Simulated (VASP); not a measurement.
# Ag in VASP: single point with PBE

Aim: the single point of Ag with PBE.

Program: VASP 6.6.1. These are calculated values, not measurements. Logs are shortened: lines on timing, memory, paths and dates and some standing lists are left out, and cuts for length are marked.

## Step 1: The cell of the first run

The cell holds a sublattice, 2 atoms: a = 4.478 Å, b = 8.864 Å, c = 8.950 Å, α = 110.31°, β = 90.00°, γ = 90.00°.

## Step 2: Single point, PBE

Contents of INCAR:

```
SYSTEM = Ag
PREC = Accurate
ENCUT = 400
EDIFF = 1E-6
ISMEAR = 0
SIGMA = 0.1
LREAL = .False.
LASPH = .True.
NELM = 120
ALGO = Normal
ISIF = 2
LWAVE = .False.
LCHARG = .False.
GGA = PE
NBANDS = 18
GGA_COMPAT = .False.
```

Contents of KPOINTS:

```
Automatic mesh
0
Gamma
  6 4 4
  0 0 0
```

Contents of POSCAR:

```
Ag
1.0
    0.0000000000      4.4780000000      0.0000000000
   -8.8636065862      0.0000000000      0.0000000000
    3.1069958797      0.0000000000      8.3933948200
Ag
2
Direct
    0.5182000000      0.7500000000      0.2500000000
    0.4818000000      0.2500000000      0.7500000000
```

Potentials or basis: VASP PAW PBE potentials, release 64 (Ag).

On the command line:

```
$ cat potpaw_PBE.64/Ag/POTCAR > POTCAR
$ mpirun -np 1 vasp_std > vasp.out
```

OUTCAR:

```text
SYSTEM = Ag
   PREC = Accurate
   ENCUT = 400
   EDIFF = 1E-6
   ISMEAR = 0
   LREAL = .False.
   LASPH = .True.
   NELM = 120
   ISIF = 2
   GGA = PE

 ion  position               nearest neighbor table
   1  0.518  0.750  0.250-
   2  0.482  0.250  0.750-

  LATTYP: Found a simple monoclinic cell.
 ALAT       =     8.8636065862
 B/A-ratio  =     0.5052119537
 C/A-ratio  =     1.0097469820
 COS(beta)  =    -0.3471503776

  Lattice vectors:

 A1 = (  -8.8636065862,   0.0000000000,   0.0000000000)
 A2 = (   0.0000000000,  -4.4780000000,   0.0000000000)
 A3 = (   3.1069958797,   0.0000000000,   8.3933948200)

Analysis of symmetry for initial positions (statically):
=====================================================================
 Subroutine PRICEL returns:
 Original cell was already a primitive cell.

 Routine SETGRP: Setting up the symmetry group for a
 simple monoclinic supercell.

 Subroutine GETGRP returns: Found  4 space group operations
 (whereof  2 operations were pure point group operations)
 out of a pool of  4 trial point group operations.

The static configuration has the point symmetry S_2 .
 The point group associated with its full space group is C_2h.

Analysis of symmetry for dynamics (positions and initial velocities):
=====================================================================
 Subroutine PRICEL returns:
 Original cell was already a primitive cell.

 Routine SETGRP: Setting up the symmetry group for a
 simple monoclinic supercell.

 Subroutine GETGRP returns: Found  4 space group operations
 (whereof  2 operations were pure point group operations)
 out of a pool of  4 trial point group operations.

The dynamic configuration has the point symmetry S_2 .
 The point group associated with its full space group is C_2h.

 Subroutine INISYM returns: Found  4 space group operations
 (whereof  2 operations are pure point group operations),
 and found     1 'primitive' translations

----------------------------------------------------------------------------------------

                                     Primitive cell

  volume of cell :     333.1442

  direct lattice vectors                    reciprocal lattice vectors
     0.000000000  4.478000000  0.000000000     0.000000000  0.223313979  0.000000000
    -8.863606586  0.000000000  0.000000000    -0.112820892  0.000000000  0.041763083
     3.106995880  0.000000000  8.393394820     0.000000000  0.000000000  0.119141304

[... 82 lines left out ...]
   NELM   =    120;   NELMIN=  2; NELMDL= -5     # of ELM steps
   EDIFF  = 0.1E-05   stopping-criterion for ELM
   LREAL  =      F    real-space projection
   EDIFFG = 0.1E-04   stopping-criterion for IOM
   NSW    =      0    number of steps for IOM
   IBRION =     -1    ionic relax: 0-MD 1-quasi-New 2-CG
   NFREE  =      0    steps in history (QN), initial steepest desc. (CG)
   ISIF   =      2    stress and relaxation
   ISYM   =      2    0-nonsym 1-usesym 2-fastsym
   POTIM  = 0.5000    time-step for ionic-motion
   TEBEG  =    0.0;   TEEND  =   0.0 temperature during run
   PSTRESS=    0.0 pullay stress
   NELECT =      22.0000    total number of electrons
   NUPDOWN=      -1.0000    fix difference up-down
   EMIN   =  10.00;   EMAX   =-10.00  energy-range for DOS
   EFERMI =   0.00;   METHOD = LEGACY
   ISMEAR =     0;   SIGMA  =   0.10  broadening in eV -4-tet -1-fermi 0-gaus
   EFERMI_NEDOS =   21; number of points for ismear=-14 and -15
   IALGO  =     38    algorithm
   IMIX   =      4    mixing-type and parameters
     AMIX     =   0.40;   BMIX     =  1.00
     AMIX_MAG =   1.60;   BMIX_MAG =  1.00
  volume/ion in A,a.u.               =     166.57      1124.08
  Fermi-wavevector in a.u.,A,eV,Ry     =   0.661716  1.250462  5.957557  0.437868
  Thomas-Fermi vector in A             =   1.734562
   LORBIT       =      0    0 simple, 1 ext, 2 COOP (PROOUT), +10 PAW based schemes
   GGA     = PE    functional components
   LHFCALC =     F    Hartree Fock is set to
   AEXX    =    0.0000 exact exchange contribution
   IVDW    =     0    specifies the selected vdW correction
   LEPSILON=     F    determine dielectric tensor
   LRPA    =     F    only Hartree local field effects (RPA)
 non-spin polarized calculation
 Gauss-broadening in eV      SIGMA  =   0.10
  energy-cutoff  :      400.00
  volume of cell :      333.14
 maximum number of plane-waves:      6083
 NGX is ok and might be reduce to    30
   NGX = 15   NGY = 29   NGZ = 29

 number of electron      22.0000019 magnetization

 Free energy of the ion-electron system (eV)
  ---------------------------------------------------
  ext. energy  EPLUGINS =         0.00000000
  ---------------------------------------------------
  free energy    TOTEN  =        -0.77800969 eV

  energy without entropy =       -0.75521303  energy(sigma->0) =       -0.76661136

 E-fermi :  -3.1458     XC(G=0):  -3.3106

 val. band max:       -3.1647309793   @ k =   0.3333  -0.2500   0.2500
 cond. band min:      -3.1378787610   @ k =   0.3333   0.5000   0.5000
 fundamental gap:      0.0268522183
 Fermi energy:        -3.1458241916

 k-point     1 :       0.0000    0.0000    0.0000
  band No.  band energies     occupation
      1      -6.2692      2.00000
      2      -6.2598      2.00000
      3      -6.2176      2.00000
      4      -6.2073      2.00000
      5      -6.1885      2.00000
      6      -6.1794      2.00000
[... 481 lines left out ...]
      5      -6.2053      2.00000
      6      -6.1967      2.00000
[... 10 lines left out ...]
     17       1.8819      0.00000
     18       2.3822      0.00000

 [... further k-points ...]

------------------------ aborting loop because EDIFF is reached ----------------------------------------

  FORCE on cell =-STRESS in cart. coord.  units (eV):
  Direction    XX          YY          ZZ          XY          YZ          ZX
  --------------------------------------------------------------------------------------
  -------------------------------------------------------------------------------------
  Total       -0.3095798     -2.7946804     -0.5100917      0.0000000      0.0000000      0.2576830
  in kB       -1.4888500    -13.4403480     -2.4531642      0.0000000      0.0000000      1.2392646
  external PRESSURE =      -5.7941207 kB  Pullay stress =       0.0000000 kB

 VOLUME and BASIS-vectors are now :
 -----------------------------------------------------------------------------
  energy-cutoff  :      400.00
  volume of cell :      333.14
      direct lattice vectors                 reciprocal lattice vectors
     0.000000000  4.478000000  0.000000000     0.000000000  0.223313979  0.000000000
    -8.863606586  0.000000000  0.000000000    -0.112820892  0.000000000  0.041763083
     3.106995880  0.000000000  8.393394820     0.000000000  0.000000000  0.119141304

 POSITION                                       TOTAL-FORCE (eV/Angst)
 -----------------------------------------------------------------------------------
     -5.87096      2.32050      2.09835         0.000000     -0.002414      0.000000
      0.11435      2.15750      6.29505        -0.000000      0.002414      0.000000
 -----------------------------------------------------------------------------------
    total drift:                                0.000000     -0.000000      0.000000

  FREE ENERGIE OF THE ION-ELECTRON SYSTEM (eV)
  ---------------------------------------------------
  free  energy   TOTEN  =        -0.7780096890 eV

  energy  without entropy=       -0.7552130320  energy(sigma->0) =       -0.76661136
```

OSZICAR:

```text
N       E                     dE             d eps       ncg     rms          rms(c)
DAV:   1     0.117683948514E+03    0.11768E+03   -0.59487E+03  1440   0.704E+02
DAV:   2     0.625368664559E+01   -0.11143E+03   -0.10048E+03  2154   0.134E+02
DAV:   3    -0.724172062612E+00   -0.69779E+01   -0.69475E+01  1550   0.408E+01
DAV:   4    -0.773019671367E+00   -0.48848E-01   -0.48823E-01  1618   0.394E+00
DAV:   5    -0.773786613038E+00   -0.76694E-03   -0.76684E-03  1616   0.500E-01    0.262E-01
DAV:   6    -0.774825515454E+00   -0.10389E-02   -0.63892E-03  1500   0.464E-01    0.227E-01
DAV:   7    -0.776513903187E+00   -0.16884E-02   -0.11435E-03  1516   0.153E-01    0.129E-01
DAV:   8    -0.777815894553E+00   -0.13020E-02   -0.14394E-03  1484   0.188E-01    0.313E-02
DAV:   9    -0.777992360277E+00   -0.17647E-03   -0.16579E-04  1490   0.488E-02    0.614E-03
DAV:  10    -0.778007455278E+00   -0.15095E-04   -0.12122E-05  1358   0.114E-02    0.406E-03
DAV:  11    -0.778009758445E+00   -0.23032E-05   -0.33193E-06  1154   0.658E-03    0.660E-04
DAV:  12    -0.778009689021E+00    0.69424E-07   -0.18560E-07  1106   0.170E-03
   1 F= -.77800969E+00 E0= -.76661136E+00  d E =-.227967E-01
```

Wall time 2.2 min (1 thread of Intel Xeon 8259CL, shared host); peak memory 0.36 GiB.

What came out:

| Quantity | Value |
| --- | --- |
| Free energy | -0.7780 eV |
| Pressure | -0.6 GPa |
| Band gap on the k mesh | zero (bands 11 and 12 overlap by 1.08 eV) |

Forces in eV/Å, atoms in the order of the input:
```
Ag   0.000 -0.002  0.000
Ag   0.000  0.002  0.000
```

Stress tensor (GPa, compression positive):
```
-0.15  0.00  0.12
 0.00 -1.34  0.00
 0.12  0.00 -0.25
```

The gap in the log of VASP goes by the Fermi energy; the results here count the filled bands.